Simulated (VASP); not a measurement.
# BRu4 (P6/mmm) in VASP: a series of runs, part 2 of 2

VASP 6.6.1. Earlier steps stand in the parts before.

## 4. Relaxation of cell and atoms, PBE

File INCAR:

```
PREC = Accurate
ENCUT = 600
EDIFF = 1E-6
ISMEAR = 0
SIGMA = 0.1
LREAL = F
LASPH = T
NELM = 80
ALGO = Normal
ISIF = 3
LWAVE = F
LCHARG = F
GGA = PE
IBRION = 2
NSW = 90
EDIFFG = -0.04
```

File KPOINTS:

```
Automatic mesh
0
Gamma
  6 6 4
```

File POSCAR:

```
BRu4
1.0
    3.4438873600      0.0000000000      0.0000000000
   -1.7219436800      2.9824939400      0.0000000000
    0.0000000000      0.0000000000      6.0332035400
B Ru
1 4
Direct
    0.0000000000      0.0000000000      0.0000000000
    0.0000000000      0.0000000000      0.6716136400
    0.0000000000      0.0000000000      0.3283863600
    0.3333333300      0.6666666700      0.0000000000
    0.6666666700      0.3333333300      0.0000000000
```

Potentials or basis: VASP PAW PBE potentials, release 64 (B, Ru_pv).

On the command line:

```sh
> cat potpaw_PBE.64/B/POTCAR potpaw_PBE.64/Ru_pv/POTCAR > POTCAR
> mpirun -np 1 vasp_std > vasp.out
```

OUTCAR:

```text
PREC = Accurate
   ENCUT = 600
   EDIFF = 1E-6
   ISMEAR = 0
   LREAL = F
   LASPH = T
   NELM = 80
   ISIF = 3
   GGA = PE
   IBRION = 2
   NSW = 90
   EDIFFG = -0.04

 ion  position               nearest neighbor table
   1  0.000  0.000  0.000-   2 1.98   3 1.98   4 1.99   5 1.99   4 1.99   5 1.99   5 1.99   4 1.99

   2  0.000  0.000  0.672-   1 1.98   3 2.07   4 2.81   5 2.81   4 2.81   5 2.81   5 2.81   4 2.81

   3  0.000  0.000  0.328-   1 1.98   2 2.07   4 2.81   5 2.81   4 2.81   5 2.81   5 2.81   4 2.81

   4  0.333  0.667  0.000-   5 1.99   1 1.99   5 1.99   1 1.99   1 1.99   5 1.99   3 2.81   2 2.81
                             3 2.81   2 2.81   3 2.81   2 2.81
   5  0.667  0.333  0.000-   4 1.99   1 1.99   4 1.99   1 1.99   1 1.99   4 1.99   3 2.81   2 2.81
                             2 2.81   3 2.81   2 2.81   3 2.81

  LATTYP: Found a hexagonal cell.
 ALAT       =     3.4438873600
 C/A-ratio  =     1.7518585567

  Lattice vectors:

 A1 = (   3.4438873600,   0.0000000000,   0.0000000000)
 A2 = (  -1.7219436800,   2.9824939400,   0.0000000000)
 A3 = (   0.0000000000,   0.0000000000,   6.0332035400)

Analysis of symmetry for initial positions (statically):
=====================================================================
 Subroutine PRICEL returns:
 Original cell was already a primitive cell.

 Routine SETGRP: Setting up the symmetry group for a
 hexagonal supercell.

 Subroutine GETGRP returns: Found 24 space group operations
 (whereof 24 operations were pure point group operations)
 out of a pool of 24 trial point group operations.

The static configuration has the point symmetry D_6h.

Analysis of symmetry for dynamics (positions and initial velocities):
=====================================================================
 Subroutine PRICEL returns:
 Original cell was already a primitive cell.

 Routine SETGRP: Setting up the symmetry group for a
 hexagonal supercell.

 Subroutine GETGRP returns: Found 24 space group operations
 (whereof 24 operations were pure point group operations)
 out of a pool of 24 trial point group operations.
[... 108 lines left out ...]
   NFREE  =      1    steps in history (QN), initial steepest desc. (CG)
   ISIF   =      3    stress and relaxation
   ISYM   =      2    0-nonsym 1-usesym 2-fastsym
   POTIM  = 0.5000    time-step for ionic-motion
   TEBEG  =    0.0;   TEEND  =   0.0 temperature during run
   PSTRESS=    0.0 pullay stress
   NELECT =      59.0000    total number of electrons
   NUPDOWN=      -1.0000    fix difference up-down
   EMIN   =  10.00;   EMAX   =-10.00  energy-range for DOS
   EFERMI =   0.00;   METHOD = LEGACY
   ISMEAR =     0;   SIGMA  =   0.10  broadening in eV -4-tet -1-fermi 0-gaus
   EFERMI_NEDOS =   21; number of points for ismear=-14 and -15
   IALGO  =     38    algorithm
   IMIX   =      4    mixing-type and parameters
     AMIX     =   0.40;   BMIX     =  1.00
     AMIX_MAG =   1.60;   BMIX_MAG =  1.00
  volume/ion in A,a.u.               =      12.39        83.64
  Fermi-wavevector in a.u.,A,eV,Ry     =   1.610522  3.043445 35.290536  2.593781
  Thomas-Fermi vector in A             =   2.706059
   LORBIT       =      0    0 simple, 1 ext, 2 COOP (PROOUT), +10 PAW based schemes
   GGA     = PE    functional components
   LHFCALC =     F    Hartree Fock is set to
   AEXX    =    0.0000 exact exchange contribution
   IVDW    =     0    specifies the selected vdW correction
   LEPSILON=     F    determine dielectric tensor
   LRPA    =     F    only Hartree local field effects (RPA)
 conjugate gradient relaxation of ions
 non-spin polarized calculation
 Gauss-broadening in eV      SIGMA  =   0.10
  energy-cutoff  :      600.00
  volume of cell :       61.97
 maximum number of plane-waves:      2090
 NGX is ok and might be reduce to    28

--------------------------------------- Ionic step        1  -------------------------------------------

 number of electron      58.9999994 magnetization

 Free energy of the ion-electron system (eV)
  ---------------------------------------------------
  ext. energy  EPLUGINS =         0.00000000
  ---------------------------------------------------
  free energy    TOTEN  =       -27.09100012 eV

  energy without entropy =      -27.05944990  energy(sigma->0) =      -27.07522501

 E-fermi :  12.3337     XC(G=0): -13.3140

 val. band max:       12.3328399482   @ k =   0.3333   0.3333   0.5000
 cond. band min:      12.3344116502   @ k =   0.1667  -0.0000   0.5000
 fundamental gap:      0.0015717020
 Fermi energy:        12.3337345843
[... 1711 lines left out ...]
  FREE ENERGIE OF THE ION-ELECTRON SYSTEM (eV)
  ---------------------------------------------------
  free  energy   TOTEN  =       -36.3194824843 eV

  energy  without entropy=      -36.2713576250  energy(sigma->0) =      -36.29542005

[... ionic steps 4 to 9 ...]

--------------------------------------- Ionic step       10  -------------------------------------------

 number of electron      59.0000009 magnetization

------------------------ aborting loop because EDIFF is reached ----------------------------------------
[... 73 lines left out ...]
--------------------------------------- Ionic step       12  -------------------------------------------

 number of electron      59.0000014 magnetization

 Free energy of the ion-electron system (eV)
  ---------------------------------------------------
  ext. energy  EPLUGINS =         0.00000000
  ---------------------------------------------------
  free energy    TOTEN  =       -37.44394958 eV

  energy without entropy =      -37.40338768  energy(sigma->0) =      -37.42366863

 E-fermi :   7.1816     XC(G=0): -11.3304

 val. band max:        7.1527242801   @ k =   0.1667  -0.0000   0.0000
 cond. band min:       7.1965297324   @ k =   0.1667  -0.0000   0.5000
 fundamental gap:      0.0438054523
 Fermi energy:         7.1815718615
[... 828 lines left out ...]
  FREE ENERGIE OF THE ION-ELECTRON SYSTEM (eV)
  ---------------------------------------------------
  free  energy   TOTEN  =       -37.4439495758 eV

  energy  without entropy=      -37.4033876766  energy(sigma->0) =      -37.42366863

 reached required accuracy - stopping structural energy minimisation
```

CONTCAR:

```text
BRu4
   1.00000000000000
     4.0761776041481550    0.0000000000000000    0.0000000000000000
    -2.0380888020740775    3.5300733531350930    0.0000000000000000
    -0.0000000000000000    0.0000000000000000    6.1033221376998030
  B               Ru
     1     4
Direct
     0.0000000000000000    0.0000000000000000    0.0000000000000000
     1.0000000000000000    1.0000000000000000    0.6871117295228180
     0.0000000000000000    0.0000000000000000    0.3128882704771819
     0.3333333300000021    0.6666666699999979    0.0000000000000000
     0.6666666699999979    0.3333333300000021    0.0000000000000000

  0.00000000E+00  0.00000000E+00  0.00000000E+00
  0.00000000E+00  0.00000000E+00  0.00000000E+00
  0.00000000E+00  0.00000000E+00  0.00000000E+00
  0.00000000E+00  0.00000000E+00  0.00000000E+00
  0.00000000E+00  0.00000000E+00  0.00000000E+00
```

Run time: 13 min. Hardware: 1 thread of Oxide Virtual Turin-like, shared host; peak memory 0.18 GiB.

Results:

* Free energy: -37.4439 eV
* Relaxed volume: 17.56 Å³/atom
* Relaxed cell: a = 4.076 Å, b = 4.076 Å, c = 6.103 Å, α = 90.00°, β = 90.00°, γ = 120.00°
* Space group after relaxing (to 0.1 Å): P6/mmm (No. 191)
* Pressure after relaxing: 0.0 GPa
* Largest force after relaxing: 0.033 eV/Å
* Band gap on the k mesh: zero (an odd number of electrons rules out a gap without spin polarisation)

Forces in eV/Å, atoms in the order of the input:
```
B    0.000  0.000  0.000
Ru   0.000  0.000  0.033
Ru   0.000  0.000 -0.033
Ru   0.000  0.000  0.000
Ru   0.000  0.000  0.000
```

Final structure:
```
B Ru
1.0
     4.07618    0.00000    0.00000
    -2.03809    3.53007    0.00000
     0.00000    0.00000    6.10332
B Ru
1 4
Direct
  0.00000 0.00000 0.00000
  0.00000 0.00000 0.68711
  0.00000 0.00000 0.31289
  0.33333 0.66667 0.00000
  0.66667 0.33333 0.00000
```

Caveat: the volume moved by over 15 % at a fixed basis, so the end points are rough.

## 5. Single point, PBE

This run uses another cell than the first one, of 17.57 Å³/atom.

File INCAR:

```
SYSTEM = BRu4
PREC = Accurate
ENCUT = 520
EDIFF = 1E-6
ISMEAR = 0
SIGMA = 0.1
LREAL = .False.
LASPH = .True.
NELM = 60
ALGO = Fast
ISIF = 2
LWAVE = .False.
LCHARG = .False.
GGA = PE
NBANDS = 38
```

File KPOINTS:

```
regular mesh
0
Gamma
  12 12 6
  0 0 0
```

File POSCAR:

```
BRu4
1.0
    4.0760039437      0.0000000000      0.0000000000
   -2.0380019718      3.5299229612      0.0000000000
    0.0000000000      0.0000000000      6.1040607623
B Ru
1 4
Direct
    0.0000000000      0.0000000000      0.0000000000
    0.0000000000      0.0000000000      0.6870152976
    0.0000000000      0.0000000000      0.3129847024
    0.3333333333      0.6666666667      0.0000000000
    0.6666666667      0.3333333333      0.0000000000
```

On the command line:

```sh
> cat potpaw_PBE.64/B/POTCAR potpaw_PBE.64/Ru_pv/POTCAR > POTCAR
> mpirun -np 1 vasp_std > vasp.out
```

Wall time 4.8 min (1 thread of Oxide Virtual Turin-like, shared host); peak memory 0.3 GiB.

The run converged. Its results:

```yaml
Free_energy: -37.4499 eV
Pressure: 0.1 GPa
Largest_force: 0.044 eV/Å
Band_gap_on_the_k_mesh: zero (an odd number of electrons rules out a gap without spin polarisation)
```

Forces on the atoms (eV/Å):
```
B    0.000  0.000  0.000
Ru   0.000  0.000  0.044
Ru   0.000  0.000 -0.044
Ru   0.000  0.000  0.000
Ru   0.000  0.000  0.000
```

Levels at points of the mesh, in eV from the Fermi level:
| k point | band 26 | band 27 | band 28 | band 29 | band 30 | band 31 | band 32 | band 33 |
| --- | --- | --- | --- | --- | --- | --- | --- | --- |
| (0.00, 0.00, 0.00) | -1.77 | -1.77 | -1.54 | -1.54 | -0.24 | -0.05 | -0.05 | 0.29 |
| (0.50, 0.00, 0.00) | -1.23 | -0.89 | -0.81 | 0.23 | 0.37 | 0.45 | 0.45 | 0.80 |
| (0.00, 0.00, 0.50) | -0.89 | -0.89 | -0.69 | -0.69 | -0.21 | -0.20 | -0.20 | 0.72 |
| (0.50, 0.00, 0.50) | -1.70 | -1.27 | -0.86 | 0.16 | 0.17 | 0.62 | 0.63 | 0.64 |

## 6. Relaxation of cell and atoms, PBE

This run uses another cell than the first one, of 17.57 Å³/atom.

File INCAR:

```
  PREC = Accurate
  ENCUT = 600
  EDIFF = 1E-6
  ISMEAR = 0
  SIGMA = 0.1
  LREAL = False
  LASPH = True
  NELM = 60
  ALGO = Fast
  ISIF = 3
  LWAVE = False
  LCHARG = False
  GGA = PE
  IBRION = 2
  NSW = 100
  EDIFFG = -0.01
```

File KPOINTS:

```
Automatic mesh
0
Gamma
  12 12 6
```

File POSCAR:

```
BRu4
1.0
    4.0760018771      0.0000000000      0.0000000000
   -2.0380009385      3.5299211714      0.0000000000
    0.0000000000      0.0000000000      6.1058624537
B Ru
1 4
Direct
    0.0000000000      0.0000000000      0.0000000000
    0.0000000000      0.0000000000      0.6870801374
    0.0000000000      0.0000000000      0.3129198626
    0.3333333333      0.6666666667      0.0000000000
    0.6666666667      0.3333333333      0.0000000000
```

Potentials or basis: VASP PAW PBE potentials, release 64 (B, Ru_pv).

On the command line:

```sh
> cat potpaw_PBE.64/B/POTCAR potpaw_PBE.64/Ru_pv/POTCAR > POTCAR
> mpirun -np 1 vasp_std > vasp.out
```

Wall time 12 min (1 thread of Oxide Virtual Turin-like, shared host); peak memory 0.37 GiB.

Results (log left out):

```
Free energy                           : -37.4510 eV
Relaxed volume                        : 17.58 Å³/atom
Relaxed cell                          : a = 4.077 Å, b = 4.077 Å, c = 6.106 Å, α = 90.00°, β = 90.00°, γ = 120.00°
Space group after relaxing (to 0.1 Å) : P6/mmm (No. 191)
Energy gained by relaxing             : 0.0 meV/atom
Ionic steps                           : 3
Pressure after relaxing               : 0.0 GPa
Largest force after relaxing          : 0.007 eV/Å
Band gap on the k mesh                : zero (an odd number of electrons rules out a gap without spin polarisation)
```

Forces in eV/Å, atoms in the order of the input:
```
B    0.000  0.000  0.000
Ru   0.000  0.000  0.007
Ru   0.000  0.000 -0.007
Ru   0.000  0.000  0.000
Ru   0.000  0.000  0.000
```

Final structure:
```
B Ru
1.0
     4.07703    0.00000    0.00000
    -2.03852    3.53081    0.00000
     0.00000    0.00000    6.10626
B Ru
1 4
Direct
  0.00000 0.00000 0.00000
  0.00000 0.00000 0.68726
  0.00000 0.00000 0.31274
  0.33333 0.66667 0.00000
  0.66667 0.33333 0.00000
```

Levels at points of the mesh, in eV from the Fermi level:
```csv
k point,band 25,band 26,band 27,band 28,band 29,band 30,band 31,band 32,band 33,band 34
"(0.00, 0.00, 0.00)",-1.81,-1.76,-1.76,-1.54,-1.54,-0.24,-0.05,-0.05,0.29,1.13
"(0.50, 0.00, 0.00)",-1.90,-1.23,-0.89,-0.81,0.23,0.37,0.45,0.45,0.80,0.85
"(0.00, 0.00, 0.50)",-1.17,-0.89,-0.89,-0.69,-0.69,-0.21,-0.20,-0.20,0.72,0.72
"(0.50, 0.00, 0.50)",-1.73,-1.70,-1.26,-0.86,0.15,0.16,0.62,0.63,0.64,1.51
```

## 7. The runs side by side

```csv
task,cell,k mesh,cutoff (eV),gap on the mesh (eV),pressure (GPa),relaxed volume (Å³/atom),largest force (eV/Å)
single point,"a = 3.444, b = 3.444, c = 6.033 Å, angles 90.0, 90.0, 120.0°, 5 atoms, atomic positions A",6 × 6 × 4,520,none,138.8,-,3.46
single point,"a = 4.076, b = 4.076, c = 6.106 Å, angles 90.0, 90.0, 120.0°, 5 atoms, atomic positions B",6 × 6 × 4,520,none,0.1,-,0.04
relaxation of cell and atoms,"relaxed from a = 3.444, b = 3.444, c = 6.033 Å, angles 90.0, 90.0, 120.0°, 5 atoms, atomic positions A",6 × 6 × 4,600,none,0.0,17.56,0.03
single point,"a = 4.076, b = 4.076, c = 6.104 Å, angles 90.0, 90.0, 120.0°, 5 atoms, atomic positions B",12 × 12 × 6,520,none,0.1,-,0.04
relaxation of cell and atoms,"relaxed from a = 4.076, b = 4.076, c = 6.106 Å, angles 90.0, 90.0, 120.0°, 5 atoms, atomic positions B",12 × 12 × 6,600,none,0.0,17.58,0.01
```

Alike in all rows: level PBE; potentials or basis VASP PAW PBE potentials, release 64 (B, Ru_pv); no spin polarisation; smearing gaussian 0.1 eV.

Caveats: atoms lie so close that the PAW spheres overlap strongly, which falsifies energies and pressures (at least some runs); the stress differs along the axes, from 54 to 181 GPa (at least some runs); forces of over 1 eV/Å act on the atoms, so gaps and moduli don't describe the material at rest (at least some runs); the volume moved by over 15 % at a fixed basis, so the end points are rough (at least some runs).

Absolute energies hang on the potentials; compare differences alone.

The gap in the log of VASP goes by the Fermi energy; the results here count the filled bands.